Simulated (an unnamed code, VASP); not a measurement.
## One calculation of B2O, two programs

Contents of INCAR:

```
SYSTEM = B2O
PREC     = Accurate       ! precision mode
ENCUT    = 520            ! plane-wave cutoff, eV
EDIFF    = 1E-6           ! SCF threshold, eV
ISMEAR   = 0              ! smearing method
SIGMA    = 0.15           ! smearing width, eV
LREAL    = .False.        ! projectors in reciprocal space
LASPH    = .True.         ! aspherical terms in the spheres
NELM     = 80             ! most SCF steps
ALGO     = Fast           ! electronic algorithm
ISIF     = 2              ! what is computed and relaxed
LWAVE    = .False.        ! write WAVECAR
LCHARG   = .False.        ! write CHGCAR
GGA      = PE             ! functional
IVDW     = 12             ! dispersion correction
NBANDS   = 21             ! bands
```

File KPOINTS:

```
regular mesh
0
Gamma
  21 21 6
  0 0 0
```

POSCAR

```
B2O
1.0
    2.5450903762      0.0000000000      0.0000000000
   -1.2725451881      2.2041129208      0.0000000000
    0.0000000000      0.0000000000      9.2946700540
B O
4 2
Direct
    0.0000000000      0.0000000000      0.4099026039
    0.0000000000      0.0000000000      0.5900973961
    0.6666666667      0.3333333333      0.0293462865
    0.3333333333      0.6666666667      0.9706537135
    0.6666666667      0.3333333333      0.3525784977
    0.3333333333      0.6666666667      0.6474215023
```

Input for the unnamed code:

```yaml
crystal:
  lattice:
    - [2.5450903762, 0.0, 0.0]
    - [-1.2725451881, 2.2041129208, 0.0]
    - [0.0, 0.0, 9.294670054]
  atoms:
    - { symbol: B, position: [0.0, 0.0, 0.4099026039] }
    - { symbol: B, position: [0.0, 0.0, 0.5900973961] }
    - { symbol: B, position: [0.6666666667, 0.3333333333, 0.0293462865] }
    - { symbol: B, position: [0.3333333333, 0.6666666667, 0.9706537135] }
    - { symbol: O, position: [0.6666666667, 0.3333333333, 0.3525784977] }
    - { symbol: O, position: [0.3333333333, 0.6666666667, 0.6474215023] }
basis:
  ecutwfc: 520.0
kpoints:
  mp_grid: { grid: [21, 21, 6] }
hamiltonian:
  xc: pbe
  dispersion: d3bj
scf:
  occupations: { method: gaussian, width: 0.15 }
output:
  forces: true
  stress: true
  eigenvalues: true
```

Alike in both runs: task single point; functional PBE; dispersion D3(BJ); k mesh 21 × 21 × 6; occupations gaussian, width 0.15 eV; no spin polarisation.

|  | VASP | unnamed code |
| --- | --- | --- |
| version | VASP 6.6.1 | unnamed code |
| potentials or method | VASP PAW PBE potentials, release 64 (B, O) | scalar-relativistic, plane waves, PAW |
| plane-wave cutoff (eV) | 520 | 520 |
| valence electrons in the cell | 24 | 24 |

VASP gave:

```
gap on the k mesh at the Fermi level (eV)                     : none
pressure (GPa)                                                : 5.3
traceless stress, the component that is largest in VASP (GPa) : 3.52
rms of the force components (eV/Å)                            : 0.288
```

**Question.** Estimate the unnamed code's values.

**Answer.** gap on the k mesh at the Fermi level (eV): none; pressure (GPa): 5.0; traceless stress, the component that is largest in VASP (GPa): 3.98; rms of the force components (eV/Å): 0.284.

Atom by atom the forces differ by 0.008 eV/Å (rms over components). A gap of «none» marks a metal or a gap that the smearing closes.

Run times:

- unnamed code: 9.1 s of wall time on 2 threads of an Arm Neoverse V1, started by `dft run input.yaml --threads 2 --pin off --max-ram 4096MiB --backend cpu --events-out ev --progress --plain --runs-dir out`.

Each run was timed once on a host shared with other jobs, which can slow it. A time includes anything else that the run computed. The unnamed code was a development build. These times show the scale of the cost.
